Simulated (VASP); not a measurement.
# CuF (P6_3/mmc) in VASP: further runs, part 2 of 2

VASP 6.6.1. The steps go on from the part before.

### 5 Single point, r2SCAN

This run uses another cell than the first one, of 10.58 Å³/atom.

POSCAR reads:

```
CuF
1.0
    2.7625362693      0.0000000000      0.0000000000
   -1.3812681347      2.3924265881      0.0000000000
    0.0000000000      0.0000000000      6.4019832778
Cu F
2 2
Direct
    0.0000000000      0.0000000000      0.0000000000
    0.0000000000      0.0000000000      0.5000000000
    0.3333333333      0.6666666667      0.2500000000
    0.6666666667      0.3333333333      0.7500000000
```

INCAR.step1 reads:

```
PREC = Accurate
ENCUT = 900
ISMEAR = -1
SIGMA = 0.02
LREAL = F
LASPH = T
NELM = 120
NBANDS = 34
GGA = PE
ALGO = Normal
EDIFF = 1E-5
LWAVE = T
LCHARG = F
GGA_COMPAT = F
```

INCAR.step2 reads:

```
PREC = Accurate
ENCUT = 900
EDIFF = 1E-6
ISMEAR = -1
SIGMA = 0.02
LREAL = F
LASPH = T
NELM = 120
ALGO = Normal
ISIF = 2
LWAVE = F
LCHARG = F
METAGGA = R2SCAN
LMIXTAU = T
NBANDS = 34
ISTART = 1
GGA_COMPAT = F
```

KPOINTS reads:

```
regular mesh
0
Gamma
  9 9 4
```

Potentials or basis: VASP PAW PBE potentials, release 64 (Cu_sv_GW, F).

Run with:

```sh
$ cat potpaw_PBE.64/Cu_sv_GW/POTCAR potpaw_PBE.64/F/POTCAR > POTCAR
$ cp INCAR.step1 INCAR
$ mpirun -np 1 vasp_std > vasp.out
$ cp INCAR.step2 INCAR
$ mpirun -np 1 vasp_std > vasp.out
```

OUTCAR:

```text
PREC = Accurate
   ENCUT = 900
   EDIFF = 1E-6
   ISMEAR = -1
   LREAL = F
   LASPH = T
   NELM = 120
   ISIF = 2
   METAGGA = R2SCAN
   ISTART = 1

 ion  position               nearest neighbor table
   1  0.000  0.000  0.000-   3 2.26   4 2.26   4 2.26   3 2.26   4 2.26   3 2.26
   2  0.000  0.000  0.500-   3 2.26   4 2.26   4 2.26   3 2.26   4 2.26   3 2.26
   3  0.333  0.667  0.250-   1 2.26   2 2.26   1 2.26   2 2.26   1 2.26   2 2.26
   4  0.667  0.333  0.750-   1 2.26   2 2.26   1 2.26   2 2.26   1 2.26   2 2.26

  LATTYP: Found a hexagonal cell.
[... 1090 lines left out ...]
  --------------------------------------------------------------------------------------
  -------------------------------------------------------------------------------------
  Total       -0.0830042     -0.0830042     -0.2361929      0.0000000      0.0000000      0.0000000
  in kB       -3.1430380     -3.1430380     -8.9436814      0.0000000      0.0000000      0.0000000
  external PRESSURE =      -5.0765858 kB  Pullay stress =       0.0000000 kB

 VOLUME and BASIS-vectors are now :
 -----------------------------------------------------------------------------
  energy-cutoff  :      900.00
  volume of cell :       42.31
      direct lattice vectors                 reciprocal lattice vectors
     2.762536269  0.000000000  0.000000000     0.361986198  0.208992829  0.000000000
    -1.381268135  2.392426588  0.000000000     0.000000000  0.417985657  0.000000000
     0.000000000  0.000000000  6.401983278     0.000000000  0.000000000  0.156201595

 POSITION                                       TOTAL-FORCE (eV/Angst)
 -----------------------------------------------------------------------------------
      0.00000      0.00000      0.00000         0.000000      0.000000     -0.000000
      0.00000      0.00000      3.20099         0.000000      0.000000     -0.000000
     -0.00000      1.59495      1.60050        -0.000000     -0.000000      0.000000
      1.38127      0.79748      4.80149         0.000000      0.000000      0.000000
 -----------------------------------------------------------------------------------
    total drift:                                0.000000     -0.000000      0.000000

  FREE ENERGIE OF THE ION-ELECTRON SYSTEM (eV)
  ---------------------------------------------------
  free  energy   TOTEN  =       -31.8897561193 eV

  energy  without entropy=      -31.8866387764  energy(sigma->0) =      -31.88819745
```

OUTCAR.step1:

```text
PREC = Accurate
   ENCUT = 900
   ISMEAR = -1
   LREAL = F
   LASPH = T
[... 1118 lines left out ...]
      0.00000      0.00000      0.00000        -0.000000      0.000000     -0.000000
      0.00000      0.00000      3.20099        -0.000000      0.000000     -0.000000
     -0.00000      1.59495      1.60050         0.000000      0.000000      0.000000
      1.38127      0.79748      4.80149        -0.000000     -0.000000     -0.000000
 -----------------------------------------------------------------------------------
    total drift:                                0.000000     -0.000000      0.000000

  FREE ENERGIE OF THE ION-ELECTRON SYSTEM (eV)
  ---------------------------------------------------
  free  energy   TOTEN  =       -14.3309915426 eV

  energy  without entropy=      -14.3276815053  energy(sigma->0) =      -14.32933652
```

OSZICAR.step1:

```text
N       E                     dE             d eps       ncg     rms          rms(c)
DAV:   1     0.111761182957E+04    0.11176E+04   -0.42820E+04  3774   0.633E+03
DAV:   2     0.103786049887E+03   -0.10138E+04   -0.97306E+03  4026   0.139E+03
DAV:   3    -0.110389644936E+02   -0.11483E+03   -0.11255E+03  4690   0.551E+02
DAV:   4    -0.160714079529E+02   -0.50324E+01   -0.49932E+01  4360   0.127E+02
DAV:   5    -0.162021278177E+02   -0.13072E+00   -0.13061E+00  4144   0.155E+01    0.928E+00
DAV:   6    -0.154051925565E+02    0.79694E+00   -0.13309E+01  4360   0.147E+02    0.834E+00
DAV:   7    -0.143366176917E+02    0.10686E+01   -0.46314E+00  3904   0.125E+02    0.214E+00
DAV:   8    -0.143387875733E+02   -0.21699E-02   -0.27158E-01  4328   0.652E+00    0.107E+00
DAV:   9    -0.143309516938E+02    0.78359E-02   -0.28266E-02  3736   0.593E+00    0.167E-01
DAV:  10    -0.143310443996E+02   -0.92706E-04   -0.30630E-03  4232   0.190E+00    0.102E-01
DAV:  11    -0.143310235772E+02    0.20822E-04   -0.65917E-04  4128   0.127E+00    0.497E-02
DAV:  12    -0.143309893526E+02    0.34225E-04   -0.92911E-05  3312   0.412E-01    0.609E-03
DAV:  13    -0.143309915426E+02   -0.21900E-05   -0.14446E-05  1784   0.646E-02
   1 F= -.14330992E+02 E0= -.14329337E+02  d E =-.331004E-02
```

Run time: 10 min. Hardware: 1 thread of AMD EPYC 7R43 (Zen 3), shared host; peak memory 0.26 GiB.

What came out:

```
Free energy            : -31.8898 eV
Pressure               : -0.5 GPa
Band gap on the k mesh : zero (bands 26 and 27 overlap by 0.36 eV)
```

Caveat: semilocal functionals underestimate gaps, and a narrow one can read as zero; the PAW data sets were made with another functional, which shifts forces and pressure a little. With open d or f shells a metallic result of r2SCAN can be an artefact of self-interaction; +U or a hybrid may open a gap.

### 6 The runs side by side

```tsv
cell	gap on the mesh (eV)	pressure (GPa)
a = 2.706, b = 2.706, c = 6.271 Å, angles 90.0, 90.0, 120.0°, 4 atoms	none	7.6
a = 2.817, b = 2.817, c = 6.528 Å, angles 90.0, 90.0, 120.0°, 4 atoms	none	-6.1
a = 2.790, b = 2.790, c = 6.465 Å, angles 90.0, 90.0, 120.0°, 4 atoms	none	-3.5
a = 2.763, b = 2.763, c = 6.402 Å, angles 90.0, 90.0, 120.0°, 4 atoms	none	-0.5
```

Alike in all rows: task single point; level r2SCAN; potentials or basis VASP PAW PBE potentials, release 64 (Cu_sv_GW, F); no spin polarisation; k mesh 9 × 9 × 4; cutoff (eV) 900; smearing fermi-dirac 0.02 eV.

Caveats: semilocal functionals underestimate gaps, and a narrow one can read as zero; the PAW data sets were made with another functional, which shifts forces and pressure a little; the cell stands under tension (at least some runs); the cell stands under pressure (at least some runs).

Total energies depend on the potentials used, so only differences within one code and one set of settings carry meaning.
